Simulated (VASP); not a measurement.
A run of VASP 6.6.1 is set up as follows.

INCAR

```
PREC = Accurate
ENCUT = 520
EDIFF = 1E-7
ISMEAR = -1
SIGMA = 0.05
LREAL = False
LASPH = True
NELM = 80
ALGO = Normal
ISIF = 2
LWAVE = False
LCHARG = True
GGA = PE
LELF = True
LVHAR = True
NBANDS = 19
```

The input KPOINTS:

```
regular mesh
0
Gamma
  11 11 11
```

POSCAR

```
Cr
1.0
    2.8664408113      0.0000000000      0.0000000000
    0.0000000000      2.8664408113      0.0000000000
    0.0000000000      0.0000000000      2.8664408113
Cr
2
Direct
    0.0000000000      0.0000000000      0.0000000000
    0.5000000000      0.5000000000      0.5000000000
```

Potentials or basis: VASP PAW PBE potentials, release 64 (Cr_pv).

Launch:

```sh
$ cat potpaw_PBE.64/Cr_pv/POTCAR > POTCAR
$ mpirun -np 1 vasp_std > vasp.out
```

Question: Estimate the pressure.

Answer: -5.3 GPa.

Question: Estimate the band gap on the k mesh.

Answer: Zero (bands 12 and 13 overlap by 1.01 eV).

Caveat: the cell stands under tension; the run has no spin polarisation. Spin polarisation is off, so any magnetic state and its effect on volume and gap are missing.

The PBE single point behind this (2 atoms in its input) took 26 s of wall time on one MPI rank of Intel Xeon Platinum 8259CL (Skylake/Cascade Lake). The host was shared with other jobs.
